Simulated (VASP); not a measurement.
# TiS2 in VASP: single point with PBEsol+D4

Aim: the single point of TiS2 with PBEsol+D4.

Everything below comes from runs of VASP 6.6.1. Logs are shortened: lines on timing, memory, paths and dates and some standing lists are left out, and cuts for length are marked.

### 1 The cell of the first run

The cell holds a slab with vacuum, 3 atoms: a = 3.294 Å, b = 3.294 Å, c = 24.420 Å, α = 90.00°, β = 90.00°, γ = 120.00°.

### 2 Single point, PBEsol+D4

INCAR reads:

```
SYSTEM = TiS2
PREC     = Accurate       ! precision mode
ENCUT    = 400            ! plane-wave cutoff, eV
EDIFF    = 1E-6           ! SCF threshold, eV
ISMEAR   = 0              ! smearing method
SIGMA    = 0.04           ! smearing width, eV
LREAL    = .False.        ! projectors in reciprocal space
LASPH    = .True.         ! aspherical terms in the spheres
NELM     = 120            ! most SCF steps
ALGO     = Normal         ! electronic algorithm
ISIF     = 2              ! what is computed and relaxed
LWAVE    = .False.        ! write WAVECAR
LCHARG   = .False.        ! write CHGCAR
LDIPOL   = .True.       
IDIPOL   = 3            
DIPOL    = 0.5 0.5 0.639
GGA      = PS             ! functional
IVDW     = 13             ! dispersion correction
NBANDS   = 19             ! bands
GGA_COMPAT= .False.      
NELMDL   = -8
```

KPOINTS reads:

```
regular mesh
0
Gamma
  12 12 1
  0 0 0
```

POSCAR reads:

```
TiS2
1.0
    3.2936230751      0.0000000000      0.0000000000
   -1.6468115375      2.8523612536      0.0000000000
    0.0000000000      0.0000000000     24.4200000000
S Ti
2 1
Direct
    0.6666666667      0.3333333333      0.5796158093
    0.0000000000      0.0000000000      0.6977471708
    0.3333333333      0.6666666667      0.6385164423
```

Potentials or basis: VASP PAW PBE potentials, release 64 (S, Ti_sv).

The run is started by

```bash
$ cat potpaw_PBE.64/S/POTCAR potpaw_PBE.64/Ti_sv/POTCAR > POTCAR
$ mpirun -np 1 vasp_std > vasp.out
```

OUTCAR:

```text
SYSTEM = TiS2
   PREC = Accurate
   ENCUT = 400
   EDIFF = 1E-6
   ISMEAR = 0
   LREAL = .False.
   LASPH = .True.
   NELM = 120
   ISIF = 2
   GGA = PS
   IVDW = 13
   NELMDL = -8

 ion  position               nearest neighbor table
   1  0.667  0.333  0.580-   3 2.38   3 2.38   3 2.38
   2  0.000  0.000  0.698-   3 2.39   3 2.39   3 2.39
   3  0.333  0.667  0.639-   1 2.38   1 2.38   1 2.38   2 2.39   2 2.39   2 2.39

  LATTYP: Found a hexagonal cell.
 ALAT       =     3.2936230751
 C/A-ratio  =     7.4143274574

  Lattice vectors:

 A1 = (   3.2936230751,   0.0000000000,   0.0000000000)
 A2 = (  -1.6468115375,   2.8523612536,   0.0000000000)
 A3 = (   0.0000000000,   0.0000000000,  24.4200000000)

Analysis of symmetry for initial positions (statically):
=====================================================================
 Subroutine PRICEL returns:
 Original cell was already a primitive cell.

 Routine SETGRP: Setting up the symmetry group for a
 hexagonal supercell.

 Subroutine GETGRP returns: Found  6 space group operations
 (whereof  6 operations were pure point group operations)
 out of a pool of 24 trial point group operations.

The static configuration has the point symmetry C_3v.

Analysis of symmetry for dynamics (positions and initial velocities):
=====================================================================
 Subroutine PRICEL returns:
 Original cell was already a primitive cell.

 Routine SETGRP: Setting up the symmetry group for a
 hexagonal supercell.

 Subroutine GETGRP returns: Found  6 space group operations
 (whereof  6 operations were pure point group operations)
 out of a pool of 24 trial point group operations.

The dynamic configuration has the point symmetry C_3v.

 Subroutine INISYM returns: Found  6 space group operations
 (whereof  6 operations are pure point group operations),
 and found     1 'primitive' translations

----------------------------------------------------------------------------------------

                                     Primitive cell

  volume of cell :     229.4162

  direct lattice vectors                    reciprocal lattice vectors
     3.293623075  0.000000000  0.000000000     0.303617013  0.175293364  0.000000000
    -1.646811538  2.852361254  0.000000000     0.000000000  0.350586728  0.000000000
     0.000000000  0.000000000 24.420000000     0.000000000  0.000000000  0.040950041

  length of vectors
     3.293623075  3.293623075 24.420000000     0.350586728  0.350586728  0.040950041

  position of ions in fractional coordinates (direct lattice)
     0.666666667  0.333333333  0.579615809
     0.000000000  0.000000000  0.697747171
     0.333333333  0.666666667  0.638516442

  ion indices of the primitive-cell ions
   primitive index   ion index
                 1           1
                 2           2
                 3           3

----------------------------------------------------------------------------------------

 KPOINTS: regular mesh

Automatic generation of k-mesh.
 Grid dimensions read from file:
 generate k-points for:   12   12    1

 Generating k-lattice:

  Cartesian coordinates                     Fractional coordinates (reciprocal lattice)
     0.025301418  0.014607780  0.000000000     0.083333333  0.000000000  0.000000000
     0.000000000  0.029215561  0.000000000     0.000000000  0.083333333  0.000000000
     0.000000000  0.000000000  0.040950041     0.000000000  0.000000000  1.000000000

  Length of vectors
     0.029215561  0.029215561  0.040950041

  Shift w.r.t. Gamma in fractional coordinates (k-lattice)
     0.000000000  0.000000000  0.000000000

 Subroutine IBZKPT returns following result:
 ===========================================

 Found     19 irreducible k-points:

 Following reciprocal coordinates:
            Coordinates               Weight
  0.000000  0.000000  0.000000      1.000000
  0.083333  0.000000  0.000000      6.000000
  0.166667  0.000000  0.000000      6.000000
  0.250000 -0.000000  0.000000      6.000000
  0.333333 -0.000000  0.000000      6.000000
  0.416667 -0.000000  0.000000      6.000000
[... 11 lines left out ...]
  0.333333  0.250000  0.000000     12.000000
  0.333333  0.333333  0.000000      2.000000
   k-points           NKPTS =     19   k-points in BZ     NKDIM =     19   number of bands    NBANDS=     19
   number of dos      NEDOS =    301   number of ions     NIONS =      3
   total plane-waves  NPLWV =  92160
   dimension x,y,z NGX =    24 NGY =   24 NGZ =  160
   dimension x,y,z NGXF=    48 NGYF=   48 NGZF=  320
   ions per type =               2   1
   NGX,Y,Z   is equivalent  to a cutoff of  12.11, 12.11, 10.89 a.u.
   NGXF,Y,Z  is equivalent  to a cutoff of  24.23, 24.23, 21.78 a.u.
 SYSTEM =  TiS2
   PREC   = accura    normal or accurate (medium, high low for compatibility)
   ISTART =      0    job   : 0-new  1-cont  2-samecut
   ICHARG =      2    charge: 1-file 2-atom 10-const
   ISPIN  =      1    spin polarized calculation?
   LNONCOLLINEAR =      F non collinear calculations
   LSORBIT =      F    spin-orbit coupling
   LASPH  =      T    aspherical Exc in radial PAW
   ENCUT  =  400.0 eV  29.40 Ry    5.42 a.u.   5.37  5.37 39.82*2*pi/ulx,y,z
   NELM   =    120;   NELMIN=  2; NELMDL= -8     # of ELM steps
   EDIFF  = 0.1E-05   stopping-criterion for ELM
   LREAL  =      F    real-space projection
   EDIFFG = 0.1E-04   stopping-criterion for IOM
   NSW    =      0    number of steps for IOM
   IBRION =     -1    ionic relax: 0-MD 1-quasi-New 2-CG
   NFREE  =      0    steps in history (QN), initial steepest desc. (CG)
   ISIF   =      2    stress and relaxation
   ISYM   =      2    0-nonsym 1-usesym 2-fastsym
   POTIM  = 0.5000    time-step for ionic-motion
   TEBEG  =    0.0;   TEEND  =   0.0 temperature during run
   PSTRESS=    0.0 pullay stress
   NELECT =      24.0000    total number of electrons
   NUPDOWN=      -1.0000    fix difference up-down
   EMIN   =  10.00;   EMAX   =-10.00  energy-range for DOS
   EFERMI =   0.00;   METHOD = LEGACY
   ISMEAR =     0;   SIGMA  =   0.04  broadening in eV -4-tet -1-fermi 0-gaus
   EFERMI_NEDOS =   21; number of points for ismear=-14 and -15
   IALGO  =     38    algorithm
   IMIX   =      4    mixing-type and parameters
     AMIX     =   0.40;   BMIX     =  1.00
     AMIX_MAG =   1.60;   BMIX_MAG =  1.00
  volume/ion in A,a.u.               =      76.47       516.06
  Fermi-wavevector in a.u.,A,eV,Ry     =   0.771384  1.457704  8.095916  0.595033
  Thomas-Fermi vector in A             =   1.872790
   LORBIT       =      0    0 simple, 1 ext, 2 COOP (PROOUT), +10 PAW based schemes
   GGA     = PS    functional components
   LHFCALC =     F    Hartree Fock is set to
   AEXX    =    0.0000 exact exchange contribution
   IVDW    =    13    specifies the selected vdW correction
   LEPSILON=     F    determine dielectric tensor
   LRPA    =     F    only Hartree local field effects (RPA)
 non-spin polarized calculation
 Gauss-broadening in eV      SIGMA  =   0.04
  energy-cutoff  :      400.00
  volume of cell :      229.42
 maximum number of plane-waves:      4213
 NGX is ok and might be reduce to    24
   NGX = 11   NGY = 11   NGZ = 79

 dipolmoment           0.000000      0.000000     -0.000001 electrons x Angstroem

 number of electron      23.9999994 magnetization

 dipolmoment           0.000000      0.000000      0.001120 electrons x Angstroem

 Free energy of the ion-electron system (eV)
  ---------------------------------------------------
  ext. energy  EPLUGINS =         0.00000000
  ---------------------------------------------------
  free energy    TOTEN  =       -21.04809777 eV

  energy without entropy =      -21.04742491  energy(sigma->0) =      -21.04776134

 E-fermi :  -2.9961     XC(G=0):  -2.9003

 val. band max:       -3.0019881057   @ k =   0.5000  -0.0000   0.0000
 cond. band min:      -2.9473562333   @ k =   0.4167  -0.0000   0.0000
 fundamental gap:      0.0546318723
 Fermi energy:        -2.9961296644

 k-point     1 :       0.0000    0.0000    0.0000
  band No.  band energies     occupation
      1     -60.1207      2.00000
      2     -36.4920      2.00000
      3     -36.4083      2.00000
      4     -36.4083      2.00000
      5     -16.7494      2.00000
      6     -15.5096      2.00000
[... 11 lines left out ...]
     18       2.3339      0.00000
     19       2.4958      0.00000

 k-point     2 :       0.0833    0.0000    0.0000
  band No.  band energies     occupation
      1     -60.1194      2.00000
      2     -36.4893      2.00000
      3     -36.4213      2.00000
      4     -36.4112      2.00000
      5     -16.6566      2.00000
      6     -15.4737      2.00000
[... 11 lines left out ...]
     18       2.4825      0.00000
     19       2.6304      0.00000

 k-point     3 :       0.1667    0.0000    0.0000
  band No.  band energies     occupation
      1     -60.1157      2.00000
      2     -36.4821      2.00000
      3     -36.4567      2.00000
      4     -36.4191      2.00000
      5     -16.3905      2.00000
      6     -15.3724      2.00000
[... 11 lines left out ...]
     18       2.8759      0.00000
     19       3.0175      0.00000

 k-point     4 :       0.2500   -0.0000    0.0000
  band No.  band energies     occupation
      1     -60.1107      2.00000
      2     -36.5050      2.00000
      3     -36.4718      2.00000
      4     -36.4300      2.00000
      5     -15.9917      2.00000
      6     -15.2251      2.00000
[... 11 lines left out ...]
     18       3.4320      0.00000
     19       3.6114      0.00000

 k-point     5 :       0.3333   -0.0000    0.0000
  band No.  band energies     occupation
      1     -60.1056      2.00000
      2     -36.5526      2.00000
      3     -36.4619      2.00000
      4     -36.4408      2.00000
      5     -15.5436      2.00000
      6     -15.0573      2.00000
[... 11 lines left out ...]
     18       3.6706      0.00000
     19       4.3755      0.00000
[... 224 lines left out ...]
      2     -36.5831      2.00000
      3     -36.4821      2.00000
      4     -36.4497      2.00000
      5     -14.9575      2.00000
      6     -14.7651      2.00000
[... 11 lines left out ...]
     18       4.2409      0.00000
     19       4.4314      0.00000

 k-point    17 :       0.2500    0.2500    0.0000
  band No.  band energies     occupation
      1     -60.1006      2.00000
      2     -36.5629      2.00000
      3     -36.4891      2.00000
      4     -36.4519      2.00000
      5     -15.0244      2.00000
      6     -14.8904      2.00000
[... 11 lines left out ...]
     18       4.6273      0.00000
     19       4.8430      0.00000

 k-point    18 :       0.3333    0.2500    0.0000
  band No.  band energies     occupation
      1     -60.0988      2.00000
      2     -36.5644      2.00000
      3     -36.5088      2.00000
      4     -36.4484      2.00000
      5     -14.8533      2.00000
      6     -14.7794      2.00000
[... 11 lines left out ...]
     18       4.7067      0.00000
     19       4.9466      0.00000

 k-point    19 :       0.3333    0.3333    0.0000
  band No.  band energies     occupation
      1     -60.0981      2.00000
      2     -36.5407      2.00000
      3     -36.5403      2.00000
      4     -36.4471      2.00000
      5     -14.7778      2.00000
      6     -14.7526      2.00000
[... 11 lines left out ...]
     18       4.7354      0.00000
     19       5.4610      0.00000

------------------------ aborting loop because EDIFF is reached ----------------------------------------

 vacuum level on the upper side and lower side of the slab       (xc-potential included)         0.003        -0.018

  DFT-D4 for vdW energy calculation

  Edisp (eV):   -0.34809

  FORCE on cell =-STRESS in cart. coord.  units (eV):
  Direction    XX          YY          ZZ          XY          YZ          ZX
  --------------------------------------------------------------------------------------
  -------------------------------------------------------------------------------------
  Total       0.81678     0.81678     0.00770     0.00000     0.00000    -0.00000
  in kB       5.70413     5.70413     0.05381     0.00000     0.00000    -0.00000
  external pressure =        3.82 kB  Pullay stress =        0.00 kB

 VOLUME and BASIS-vectors are now :
 -----------------------------------------------------------------------------
  energy-cutoff  :      400.00
  volume of cell :      229.42
      direct lattice vectors                 reciprocal lattice vectors
     3.293623075  0.000000000  0.000000000     0.303617013  0.175293364  0.000000000
    -1.646811538  2.852361254  0.000000000     0.000000000  0.350586728  0.000000000
     0.000000000  0.000000000 24.420000000     0.000000000  0.000000000  0.040950041

 POSITION                                       TOTAL-FORCE (eV/Angst)
 -----------------------------------------------------------------------------------
      1.64681      0.95079     14.15422         0.000000     -0.000000     -0.067829
      0.00000      0.00000     17.03899        -0.000000      0.000000      0.001875
     -0.00000      1.90157     15.59257         0.000000     -0.000000      0.065955
 -----------------------------------------------------------------------------------
    total drift:                                0.000000     -0.000000     -0.000709

  FREE ENERGIE OF THE ION-ELECTRON SYSTEM (eV)
  ---------------------------------------------------
  free  energy   TOTEN  =       -21.3961851750 eV

  energy  without entropy=      -21.3955123173  energy(sigma->0) =      -21.39584875

 vacuum level on the upper side and lower side of the slab         2.758         2.737
```

Wall time 1.7 min (1 thread of Intel Xeon 8481C, shared host); peak memory 0.3 GiB.

What came out:

| Quantity | Value |
| --- | --- |
| Free energy | -21.3962 eV |
| Largest force | 0.068 eV/Å |
| Band gap on the k mesh | zero (bands 12 and 13 overlap by 0.38 eV) |
| Dispersion energy per atom | -0.116 eV |

Forces on the atoms (eV/Å):
```
S    0.000  0.000 -0.068
S    0.000  0.000  0.002
Ti   0.000  0.000  0.066
```

Caveat: the PAW data sets were made with another functional, which shifts forces and pressure a little.

The gap in the log of VASP goes by the Fermi energy; the results here count the filled bands.